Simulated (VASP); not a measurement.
Wanted: the native input for a VASP 6.6.1 run.

```
Task                   : single point
Functional             : PBEsol
Potentials or basis    : VASP PAW PBE potentials, release 64 (Ge_d)
Cutoff                 : 500 eV
k mesh                 : 4 × 4 × 6
Occupations            : gaussian, width 0.1 eV
Spin                   : no spin polarisation
Dipole correction      : no
Further INCAR settings : ALGO = Normal; EDIFF = 1e-06; NBANDS = 36
```

The structure of Ge lies in POSCAR:

```
Ge
1.0
    4.1979968732      0.0000000000      0.0000000000
    0.0000000000      5.9368641383      0.0000000000
    0.0000000000      0.0000000000      3.8715353547
Ge
4
Direct
    0.0000000000      0.0000000000      0.0000000000
    0.5000000000      0.2500000000      0.0000000000
    0.5000000000      0.5000000000      0.5000042000
    0.0000000000      0.7500000000      0.5000042000
```

The input as run:

INCAR

```
SYSTEM = Ge
ALGO = Normal ; EDIFF = 1E-6
ENCUT = 500 ; GGA = PS
GGA_COMPAT = .FALSE. ; ISIF = 2
ISMEAR = 0 ; LASPH = .TRUE.
LCHARG = .FALSE. ; LREAL = .FALSE.
LWAVE = .FALSE. ; NBANDS = 36
NELM = 120 ; PREC = Accurate
SIGMA = 0.1
```

KPOINTS

```
k-points
0
G
  4 4 6
  0 0 0
```

Potentials or basis: VASP PAW PBE potentials, release 64 (Ge_d).

Run with:

```bash
$ cat potpaw_PBE.64/Ge_d/POTCAR > POTCAR
$ mpirun -np 1 vasp_std > vasp.out
```

Results of the run:

| Quantity | Value |
| --- | --- |
| Pressure | -2.6 GPa |
| Largest force | 0.562 eV/Å |
| Band gap on the k mesh | zero (bands 28 and 29 overlap by 0.39 eV) |

Caveat: the k points lie up to 0.37 Å⁻¹ apart; semilocal functionals underestimate gaps, and a narrow one can read as zero; the PAW data sets were made with another functional, which shifts forces and pressure a little.

It took 43 s on 1 thread of Oxide Virtual Turin-like Processor, on a shared host, peak memory 0.2 GiB.
